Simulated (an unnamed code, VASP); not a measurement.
ZnSnP2 in VASP and in the unnamed code

Contents of INCAR:

```
SYSTEM = ZnSnP2
  ALGO = Normal
  EDIFF = 1E-6
  ENCUT = 500
  GGA = PE
  GGA_COMPAT = .FALSE.
  ISIF = 2
  ISMEAR = -1
  LASPH = .TRUE.
  LCHARG = .FALSE.
  LREAL = .FALSE.
  LWAVE = .FALSE.
  NBANDS = 26
  NELM = 120
  PREC = Accurate
  SIGMA = 0.02
```

KPOINTS

```
k-points
0
G
  6 6 4
  0 0 0
```

File POSCAR:

```
ZnSnP2
1.0
    3.8366048463      0.0000000000      0.0000000000
    0.0000000000      4.0052248108      0.0000000000
    0.0000000000      0.0000000000      5.6299616826
Zn Sn P
1 1 2
Direct
    0.0000000000      0.0000000000      0.0045580552
    0.5000000000      0.5000000000      0.5027276137
    0.0000000000      0.5000000000      0.2229657149
    0.5000000000      0.0000000000      0.7697486162
```

Input for the unnamed code:

```yaml
crystal:
  lattice:
    - [3.8366048463, 0.0, 0.0]
    - [0.0, 4.0052248108, 0.0]
    - [0.0, 0.0, 5.6299616826]
  atoms:
    - { symbol: Zn, position: [0.0, 0.0, 0.0045580552] }
    - { symbol: Sn, position: [0.5, 0.5, 0.5027276137] }
    - { symbol: P, position: [0.0, 0.5, 0.2229657149] }
    - { symbol: P, position: [0.5, 0.0, 0.7697486162] }
kpoints:
  mp_grid: { grid: [6, 6, 4] }
  band_path:
    path:
      - [0.0, 0.0, 0.0]
      - [0.0, 0.5, 0.0]
      - [0.5, 0.5, 0.0]
      - [0.0, 0.0, 0.5]
      - [0.0, 0.5, 0.5]
      - [0.5, 0.5, 0.5]
      - [0.5, 0.0, 0.5]
    npoints: 1
hamiltonian:
  xc: pbe
scf:
  occupations: { method: fermi_dirac, width: 0.02 }
  n_extra_bands: 5
output:
  forces: true
  stress: true
  eigenvalues: true
  write_density: true
  write_potential: true
  elf: true
  volumetric_format: npy
```

Change from the starting cell: uniaxial_x strain -4.2%.

Alike in both runs: task single point; functional PBE; k mesh 6 × 6 × 4; occupations fermi-dirac, width 0.02 eV; no spin polarisation.

```csv
,VASP,unnamed code
version,VASP 6.6.1,unnamed code
potentials or method,"VASP PAW PBE potentials, release 64 (Zn, Sn_d, P)","plane waves, PAW"
plane-wave cutoff (eV),500,420
valence electrons in the cell,36,36
```

The unnamed code gave:

- pressure (GPa): 5.5
- traceless stress, the component that is largest in VASP (GPa): 2.94
- rms of the force components (eV/Å): 0.043

What did VASP give for the same quantities?

Pressure (GPa): 5.5; traceless stress, the component that is largest in VASP (GPa): 2.95; rms of the force components (eV/Å): 0.031.

Atom by atom the forces differ by 0.013 eV/Å (rms over components).

Run times:

|  | VASP | unnamed code |
| --- | --- | --- |
| wall time | not given | 4.1 s |
| run on | 1 core | 4 threads |
| processor | Intel Xeon 8259CL | Arm Neoverse V1 |
| launch command | `mpirun -np 1 vasp_std > vasp.out` | `dft run input.yaml --threads 4 --pin off --max-ram 5529MiB --backend cpu --events-out ev --progress --plain --runs-dir out` |

Each time is that of a single run on a shared host, so it is rough. A run may also have computed things that aren't shown. The unnamed code was a development build. These times show the scale of the cost.
